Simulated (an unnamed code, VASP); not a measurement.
**Two plane-wave programs on GaSb**

The input INCAR:

```
PREC     = Accurate       # precision mode
ENCUT    = 450            # plane-wave cutoff, eV
EDIFF    = 1E-7           # SCF threshold, eV
ISMEAR   = 0              # smearing method
SIGMA    = 0.1            # smearing width, eV
LREAL    = F              # projectors in reciprocal space
LASPH    = T              # aspherical terms in the spheres
NELM     = 120            # most SCF steps
ALGO     = Normal         # electronic algorithm
ISIF     = 2              # what is computed and relaxed
LWAVE    = F              # write WAVECAR
LCHARG   = F              # write CHGCAR
GGA      = CA             # functional
IBRION   = 2              # ionic algorithm
NSW      = 60             # ionic steps
EDIFFG   = -0.002         # ionic threshold
GGA_COMPAT= F            
NELMIN   = 4
```

Contents of KPOINTS:

```
Automatic mesh
0
Gamma
  10 10 10
```

POSCAR

```
GaSb
1.0
   -0.0155811950      3.0099446681      3.0374079963
    3.0099446681     -0.0155811950      3.0374079963
    2.9943634731      2.9943634731      0.0000000000
Ga Sb
1 1
Direct
   -0.0007942268     -0.0007942268      0.0007942268
    0.2507942268      0.2507942268      0.2492057732
```

Input for the unnamed code:

```yaml
crystal:
  lattice:
    - [-0.015581195, 3.0099446681, 3.0374079963]
    - [3.0099446681, -0.015581195, 3.0374079963]
    - [2.9943634731, 2.9943634731, 0.0]
  atoms:
    - { symbol: Ga, position: [-0.0007942268, -0.0007942268, 0.0007942268] }
    - { symbol: Sb, position: [0.2507942268, 0.2507942268, 0.2492057732] }
basis:
  ecutwfc: 420
kpoints:
  mp_grid: { grid: [10, 10, 10] }
hamiltonian:
  xc: lda
  pseudopotentials: { kind: paw }
scf:
  occupations: { method: gaussian, width: 0.1 }
output:
  forces: true
  stress: true
  eigenvalues: true
relax:
  adjacent_minimum: "off"
  f_tol: 0.002
  max_steps: 40
```

Change from the starting cell: strained cell.

Alike in both runs: task relaxation of the atoms; functional LDA; k mesh 10 × 10 × 10; occupations gaussian, width 0.1 eV; no spin polarisation.

|  | VASP | unnamed code |
| --- | --- | --- |
| version | VASP 6.6.1 | unnamed code |
| potentials or method | VASP PAW LDA potentials, release 64 (Ga_d, Sb) | scalar-relativistic, plane waves, PAW |
| plane-wave cutoff (eV) | 450 | 420 |
| valence electrons in the cell | 18 | 28 |

VASP gave:

* gap on the k mesh at the Fermi level, each at its own relaxed structure (eV): 0.09

Question: What did the unnamed code give for the same quantities?

Answer: gap on the k mesh at the Fermi level, each at its own relaxed structure (eV): 0.04.

LDA's correlation is that of Perdew and Zunger in VASP and of Perdew and Wang (1992) in the unnamed code. VASP's potentials hold 18 valence electrons a cell and the unnamed code's 28, so a difference there can come from the potentials and not from the codes. The unnamed code's warnings: stress scf threshold loose.

Neither program's run includes spin-orbit coupling. Noted on VASP's run: the relaxation stopped at its first step, so nothing moved.

Time and hardware:

|  | unnamed code | VASP |
| --- | --- | --- |
| wall time | 4 s | not given |
| run on | 4 threads | 1 core |
| processor | Intel Xeon 6975P-C (Granite Rapids) | Intel Xeon 8259CL |
| launch command | `dft run input.yaml --threads 4 --pin off --max-ram 8192MiB --backend cpu --events-out ev --progress --plain --runs-dir out` | `mpirun -np 1 vasp_std > vasp.out` |

Each run was timed once on a shared host, so it is rough. The unnamed code's time covers its whole relaxation, of 2 steps. The unnamed code was a development build. These times show the scale of the cost.
